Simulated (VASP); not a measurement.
# MgO in VASP: single point with PBE+D3(BJ)

Aim: the single point of MgO with PBE+D3(BJ).

All numbers are computed with VASP 6.6.1; they aren't measurements. Logs are shortened: lines on timing, memory, paths and dates and some standing lists are left out, and cuts for length are marked.

## (1) The cell of the first run

The cell holds a slab with vacuum, 2 atoms: a = 3.513 Å, b = 3.513 Å, c = 28.000 Å, α = 90.00°, β = 90.00°, γ = 120.00°.

## (2) Single point, PBE+D3(BJ)

INCAR

```
  PREC = Accurate
  ENCUT = 520
  EDIFF = 1E-6
  ISMEAR = 0
  SIGMA = 0.1
  LREAL = False
  LASPH = True
  NELM = 120
  ALGO = Normal
  ISIF = 2
  LWAVE = False
  LCHARG = False
  LDIPOL = True
  IDIPOL = 3
  DIPOL = 0.5 0.5 0.500
  GGA = PE
  IVDW = 12
  NBANDS = 11
  GGA_COMPAT = False
  NELMDL = -8
```

KPOINTS

```
Automatic mesh
0
Gamma
  6 6 1
```

POSCAR

```
MgO
1.0
    3.5129064889      0.0000000000      0.0000000000
   -1.7564532445      3.0422662605      0.0000000000
    0.0000000000      0.0000000000     28.0000000000
Mg O
1 1
Direct
    0.3333333333      0.6666666667      0.5073928571
    0.6666666667      0.3333333333      0.4926071429
```

Potentials or basis: VASP PAW PBE potentials, release 64 (Mg, O).

On the command line:

```
cat potpaw_PBE.64/Mg/POTCAR potpaw_PBE.64/O/POTCAR > POTCAR
mpirun -np 1 vasp_std > vasp.out
```

OUTCAR:

```text
PREC = Accurate
   ENCUT = 520
   EDIFF = 1E-6
   ISMEAR = 0
   LREAL = False
   LASPH = True
   NELM = 120
   ISIF = 2
   GGA = PE
   IVDW = 12
   NELMDL = -8
 IVDW          = 12

 ion  position               nearest neighbor table
   1  0.333  0.667  0.507-   2 2.07   2 2.07   2 2.07
   2  0.667  0.333  0.493-   1 2.07   1 2.07   1 2.07

  LATTYP: Found a hexagonal cell.
 ALAT       =     3.5129064889
 C/A-ratio  =     7.9706078395

  Lattice vectors:

 A1 = (   3.5129064889,   0.0000000000,   0.0000000000)
 A2 = (  -1.7564532445,   3.0422662605,   0.0000000000)
 A3 = (   0.0000000000,   0.0000000000,  28.0000000000)

Analysis of symmetry for initial positions (statically):
=====================================================================
 Subroutine PRICEL returns:
 Original cell was already a primitive cell.

 Routine SETGRP: Setting up the symmetry group for a
 hexagonal supercell.

 Subroutine GETGRP returns: Found  6 space group operations
 (whereof  6 operations were pure point group operations)
 out of a pool of 24 trial point group operations.

The static configuration has the point symmetry C_3v.

Analysis of symmetry for dynamics (positions and initial velocities):
=====================================================================
 Subroutine PRICEL returns:
 Original cell was already a primitive cell.

 Routine SETGRP: Setting up the symmetry group for a
 hexagonal supercell.

 Subroutine GETGRP returns: Found  6 space group operations
 (whereof  6 operations were pure point group operations)
 out of a pool of 24 trial point group operations.

The dynamic configuration has the point symmetry C_3v.

 Subroutine INISYM returns: Found  6 space group operations
 (whereof  6 operations are pure point group operations),
 and found     1 'primitive' translations

----------------------------------------------------------------------------------------

                                     Primitive cell

  volume of cell :     299.2415

  direct lattice vectors                    reciprocal lattice vectors
     3.512906489  0.000000000  0.000000000     0.284664566  0.164351164  0.000000000
    -1.756453245  3.042266260  0.000000000     0.000000000  0.328702327  0.000000000
     0.000000000  0.000000000 28.000000000     0.000000000  0.000000000  0.035714286

  length of vectors
     3.512906489  3.512906489 28.000000000     0.328702327  0.328702327  0.035714286

  position of ions in fractional coordinates (direct lattice)
     0.333333333  0.666666667  0.507392857
     0.666666667  0.333333333  0.492607143

  ion indices of the primitive-cell ions
   primitive index   ion index
                 1           1
                 2           2

----------------------------------------------------------------------------------------

 KPOINTS: Automatic mesh

Automatic generation of k-mesh.
 Grid dimensions read from file:
 generate k-points for:    6    6    1

 Generating k-lattice:

  Cartesian coordinates                     Fractional coordinates (reciprocal lattice)
     0.047444094  0.027391861  0.000000000     0.166666667  0.000000000  0.000000000
     0.000000000  0.054783721  0.000000000     0.000000000  0.166666667  0.000000000
     0.000000000  0.000000000  0.035714286     0.000000000  0.000000000  1.000000000

  Length of vectors
     0.054783721  0.054783721  0.035714286

  Shift w.r.t. Gamma in fractional coordinates (k-lattice)
     0.000000000  0.000000000  0.000000000

 Subroutine IBZKPT returns following result:
 ===========================================

 Found      7 irreducible k-points:

 Following reciprocal coordinates:
            Coordinates               Weight
  0.000000  0.000000  0.000000      1.000000
  0.166667  0.000000  0.000000      6.000000
  0.333333  0.000000  0.000000      6.000000
  0.500000  0.000000  0.000000      3.000000
  0.166667  0.166667  0.000000      6.000000
  0.333333  0.166667  0.000000     12.000000
  0.333333  0.333333  0.000000      2.000000
   k-points           NKPTS =      7   k-points in BZ     NKDIM =      7   number of bands    NBANDS=     11
   number of dos      NEDOS =    301   number of ions     NIONS =      2
   total plane-waves  NPLWV = 164640
   dimension x,y,z NGX =    28 NGY =   28 NGZ =  210
   dimension x,y,z NGXF=    56 NGYF=   56 NGZF=  420
   ions per type =               1   1
   NGX,Y,Z   is equivalent  to a cutoff of  13.25, 13.25, 12.47 a.u.
   NGXF,Y,Z  is equivalent  to a cutoff of  26.50, 26.50, 24.94 a.u.
 SYSTEM =  unknown system
   PREC   = accura    normal or accurate (medium, high low for compatibility)
   ISTART =      0    job   : 0-new  1-cont  2-samecut
   ICHARG =      2    charge: 1-file 2-atom 10-const
   ISPIN  =      1    spin polarized calculation?
   LNONCOLLINEAR =      F non collinear calculations
   LSORBIT =      F    spin-orbit coupling
   LASPH  =      T    aspherical Exc in radial PAW
   ENCUT  =  520.0 eV  38.22 Ry    6.18 a.u.   6.53  6.53 52.06*2*pi/ulx,y,z
   NELM   =    120;   NELMIN=  2; NELMDL= -8     # of ELM steps
   EDIFF  = 0.1E-05   stopping-criterion for ELM
   LREAL  =      F    real-space projection
   EDIFFG = 0.1E-04   stopping-criterion for IOM
   NSW    =      0    number of steps for IOM
   IBRION =     -1    ionic relax: 0-MD 1-quasi-New 2-CG
   NFREE  =      0    steps in history (QN), initial steepest desc. (CG)
   ISIF   =      2    stress and relaxation
   ISYM   =      2    0-nonsym 1-usesym 2-fastsym
   POTIM  = 0.5000    time-step for ionic-motion
   TEBEG  =    0.0;   TEEND  =   0.0 temperature during run
   PSTRESS=    0.0 pullay stress
   NELECT =       8.0000    total number of electrons
   NUPDOWN=      -1.0000    fix difference up-down
   EMIN   =  10.00;   EMAX   =-10.00  energy-range for DOS
   EFERMI =   0.00;   METHOD = LEGACY
   ISMEAR =     0;   SIGMA  =   0.10  broadening in eV -4-tet -1-fermi 0-gaus
   EFERMI_NEDOS =   21; number of points for ismear=-14 and -15
   IALGO  =     38    algorithm
   IMIX   =      4    mixing-type and parameters
     AMIX     =   0.40;   BMIX     =  1.00
     AMIX_MAG =   1.60;   BMIX_MAG =  1.00
  volume/ion in A,a.u.               =     149.62      1009.69
  Fermi-wavevector in a.u.,A,eV,Ry     =   0.489513  0.925045  3.260268  0.239623
  Thomas-Fermi vector in A             =   1.491887
   LORBIT       =      0    0 simple, 1 ext, 2 COOP (PROOUT), +10 PAW based schemes
   GGA     = PE    functional components
   LHFCALC =     F    Hartree Fock is set to
   AEXX    =    0.0000 exact exchange contribution
   IVDW    =    12    specifies the selected vdW correction
   LEPSILON=     F    determine dielectric tensor
   LRPA    =     F    only Hartree local field effects (RPA)
 non-spin polarized calculation
 Gauss-broadening in eV      SIGMA  =   0.10
  energy-cutoff  :      520.00
  volume of cell :      299.24
 maximum number of plane-waves:      8205
 NGX is ok and might be reduce to    28
   NGX = 13   NGY = 13   NGZ =105

 number of electron       7.9999996 magnetization

 dipolmoment           0.000000      0.000000     -0.185173 electrons x Angstroem

 Free energy of the ion-electron system (eV)
  ---------------------------------------------------
  ext. energy  EPLUGINS =         0.00000000
  ---------------------------------------------------
  free energy    TOTEN  =       -10.26906529 eV

  energy without entropy =      -10.26906529  energy(sigma->0) =      -10.26906529

 E-fermi :  -4.6007     XC(G=0):  -1.3586

 val. band max:       -5.0309745868   @ k =   0.3333   0.3333   0.0000
 cond. band min:      -2.9388778436   @ k =   0.0000   0.0000   0.0000
 fundamental gap:      2.0920967432
 Fermi energy:        -4.6007112024

 k-point     1 :       0.0000    0.0000    0.0000
  band No.  band energies     occupation
      1     -20.0749      2.00000
      2      -6.0215      2.00000
      3      -5.2596      2.00000
      4      -5.2596      2.00000
      5      -2.9389      0.00000
      6      -1.0213      0.00000
      7      -0.5602      0.00000
      8       0.3072      0.00000
      9       1.1505      0.00000
     10       1.9634      0.00000
     11       2.2238      0.00000

 k-point     2 :       0.1667    0.0000    0.0000
  band No.  band energies     occupation
      1     -20.0128      2.00000
      2      -6.0366      2.00000
      3      -5.6151      2.00000
      4      -5.3280      2.00000
      5      -2.4355      0.00000
      6      -0.5344      0.00000
      7      -0.0626      0.00000
      8       0.8186      0.00000
      9       1.5704      0.00000
     10       2.3725      0.00000
     11       2.6787      0.00000

 k-point     3 :       0.3333    0.0000    0.0000
  band No.  band energies     occupation
      1     -19.8855      2.00000
      2      -6.7083      2.00000
      3      -5.4595      2.00000
      4      -5.3387      2.00000
      5      -1.3148      0.00000
      6       0.8283      0.00000
      7       1.3172      0.00000
      8       2.1717      0.00000
      9       2.4950      0.00000
     10       3.2816      0.00000
     11       3.6620      0.00000

 k-point     4 :       0.5000    0.0000    0.0000
  band No.  band energies     occupation
      1     -19.8202      2.00000
      2      -7.0248      2.00000
      3      -5.5228      2.00000
      4      -5.1276      2.00000
      5       0.0614      0.00000
      6       0.8333      0.00000
      7       2.9744      0.00000
      8       3.0479      0.00000
      9       3.4281      0.00000
     10       3.5477      0.00000
     11       4.1429      0.00000

 k-point     5 :       0.1667    0.1667    0.0000
  band No.  band energies     occupation
      1     -19.9180      2.00000
      2      -6.4622      2.00000
      3      -5.5370      2.00000
      4      -5.4323      2.00000
      5      -1.6538      0.00000
      6       0.3834      0.00000
      7       0.8727      0.00000
      8       1.7834      0.00000
      9       2.3499      0.00000
     10       3.1842      0.00000
     11       3.5778      0.00000

 k-point     6 :       0.3333    0.1667    0.0000
  band No.  band energies     occupation
      1     -19.8209      2.00000
      2      -6.8188      2.00000
      3      -5.8159      2.00000
      4      -5.1318      2.00000
      5      -0.2879      0.00000
      6       1.8991      0.00000
      7       2.1739      0.00000
      8       2.6459      0.00000
      9       3.5482      0.00000
     10       3.8381      0.00000
     11       4.3825      0.00000

 k-point     7 :       0.3333    0.3333    0.0000
  band No.  band energies     occupation
      1     -19.7887      2.00000
      2      -6.4704      2.00000
      3      -6.4307      2.00000
      4      -5.0310      2.00000
      5       0.8688      0.00000
      6       1.5493      0.00000
      7       2.7651      0.00000
      8       4.3044      0.00000
      9       4.3662      0.00000
     10       4.5142      0.00000
     11       4.6925      0.00000

------------------------ aborting loop because EDIFF is reached ----------------------------------------

 vacuum level on the upper side and lower side of the slab       (xc-potential included)        -1.545         1.531

 Edisp (eV)   -0.14009

 E8    (eV) :    -0.0588

  FORCE on cell =-STRESS in cart. coord.  units (eV):
  Direction    XX          YY          ZZ          XY          YZ          ZX
  --------------------------------------------------------------------------------------
  -------------------------------------------------------------------------------------
  Total      -4.04844    -4.04844    -0.90343     0.00000     0.00000     0.00000
  in kB     -21.67587   -21.67587    -4.83707     0.00000     0.00000     0.00000
  external pressure =      -16.06 kB  Pullay stress =        0.00 kB

 VOLUME and BASIS-vectors are now :
 -----------------------------------------------------------------------------
  energy-cutoff  :      520.00
  volume of cell :      299.24
      direct lattice vectors                 reciprocal lattice vectors
     3.512906489  0.000000000  0.000000000     0.284664566  0.164351164  0.000000000
    -1.756453245  3.042266260  0.000000000     0.000000000  0.328702327  0.000000000
     0.000000000  0.000000000 28.000000000     0.000000000  0.000000000  0.035714286

 POSITION                                       TOTAL-FORCE (eV/Angst)
 -----------------------------------------------------------------------------------
     -0.00000      2.02818     14.20700        -0.000000     -0.000000     -2.153643
      1.75645      1.01409     13.79300         0.000000      0.000000      2.153643
 -----------------------------------------------------------------------------------
    total drift:                               -0.000000      0.000000     -0.000363

  FREE ENERGIE OF THE ION-ELECTRON SYSTEM (eV)
  ---------------------------------------------------
  free  energy   TOTEN  =       -10.4091587333 eV

  energy  without entropy=      -10.4091587332  energy(sigma->0) =      -10.40915873

 vacuum level on the upper side and lower side of the slab        -1.021         2.118
```

Run time: 57 s. Hardware: 1 thread of Intel Xeon 8481C, shared host; peak memory 0.42 GiB.

What came out:

| Property | Result |
| --- | --- |
| Free energy | -10.4092 eV |
| Largest force | 2.154 eV/Å |
| Band gap on the k mesh | 2.09 eV (least direct gap 2.32 eV) |
| Dispersion energy per atom | -0.070 eV |

Forces in eV/Å, atoms in the order of the input:
```
Mg   0.000  0.000 -2.154
O    0.000  0.000  2.154
```

Levels at points of the mesh, in eV from the valence-band top:
```
           k point  band 1  band 2  band 3  band 4  band 5  band 6  band 7  band 8
(0.00, 0.00, 0.00)  -15.04   -0.99   -0.23   -0.23    2.09    4.01    4.47    5.34
(0.50, 0.00, 0.00)  -14.79   -1.99   -0.49   -0.10    5.09    5.86    8.01    8.08
```
